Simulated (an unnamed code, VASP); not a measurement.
# One calculation of W, two programs

```
CELL_PARAMETERS angstrom
-2.09286 1.68089 1.68089
1.68089 -2.09286 1.68089
1.68089 1.68089 -2.09286
ATOMIC_POSITIONS crystal
W 0.00000 0.00000 0.00000
```

Alike in both runs: task single point; functional PBE; k mesh 22 × 22 × 22; occupations gaussian, width 0.15 eV; no spin polarisation.

|  | VASP | unnamed code |
| --- | --- | --- |
| version | VASP 6.6.1 | unnamed code |
| potentials or method | VASP PAW PBE potentials, release 64 (W_sv) | scalar-relativistic, plane waves, PAW |
| plane-wave cutoff (eV) | 520 | 420 |
| valence electrons in the cell | 14 | 14 |

The unnamed code gave:

```
gap on the k mesh at the Fermi level (eV)                     : none
pressure (GPa)                                                : 19.4
traceless stress, the component that is largest in VASP (GPa) : 55.85
```

**Question.** Estimate VASP's values.

**Answer.** gap on the k mesh at the Fermi level (eV): none; pressure (GPa): 22.2; traceless stress, the component that is largest in VASP (GPa): 58.62.

A gap of «none» marks a metal or a gap that the smearing closes. The functional is the same, so the differences come from potentials, cutoffs and numerics.

Spin-orbit coupling is off throughout.

How long it took:

- unnamed code: 13 s of wall time on 1 thread of an Arm Neoverse V2, started by `dft run input.yaml --threads 1 --pin off --max-ram 2048MiB --backend cpu --events-out ev --progress --plain --runs-dir out`.

Each run was timed once on a shared host, so it is rough. A run may also have computed things that aren't shown. The unnamed code was a development build. These times show the scale of the cost.
